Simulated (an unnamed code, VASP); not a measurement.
# TiBeH2 in VASP and in the unnamed code

```
Ti Be H
1.0
    -0.00011    2.79025    0.00040
    -0.00312   -0.00072    3.84715
     5.51406   -0.00021    0.00435
Ti Be H
2 2 4
Cartesian
  1.3771 1.5646 1.9250
  4.1340 1.2239 1.9270
  -0.0002 -0.0003 0.0678
  2.7573 -0.0001 -0.0657
  2.7546 0.0011 1.4594
  -0.0014 -0.0001 2.3897
  1.3783 1.8140 0.0014
  4.1361 0.9753 0.0036
```

Change from the starting cell: cell x2, atoms moved at random (sigma 0.15 Å) and cell strained at random (1.5 %), then relaxed without symmetry.

Alike in both runs: functional PBE; k mesh 8 × 6 × 4; occupations gaussian, width 0.2 eV; no spin polarisation.

The unnamed code relaxed the structure, and its values are those at the end. VASP's run is a single point on that final structure, the one shown.

```csv
,VASP,unnamed code
version,VASP 6.6.1,unnamed code
potentials or method,"VASP PAW PBE potentials, release 64 (Ti_sv, Be, H), cutoff 520 eV","scalar-relativistic, plane waves, PAW"
valence electrons in the cell,32,32
```

The unnamed code gave:

| Quantity | Value |
| --- | --- |
| gap on the k mesh at the Fermi level (eV) | none |
| pressure (GPa) | 0.0 |
| rms of the force components (eV/Å) | 0.001 |

**Question.** Which values does VASP return?

**Answer.** gap on the k mesh at the Fermi level (eV): none; pressure (GPa): -0.1; rms of the force components (eV/Å): 0.004.

A gap of «none» marks a metal or a gap that the smearing closes.

Time and hardware:

- unnamed code: 124 s of wall time on 1 thread of an Intel Xeon Platinum 8488C (Sapphire Rapids), started by `dft run input.yaml --threads 1 --pin off --max-ram 2048MiB --backend cpu --events-out ev --progress --plain --runs-dir out`.

Each run was timed once on a host shared with other jobs, which can slow it. The unnamed code's time covers its whole relaxation, of 13 steps. The unnamed code was a development build.
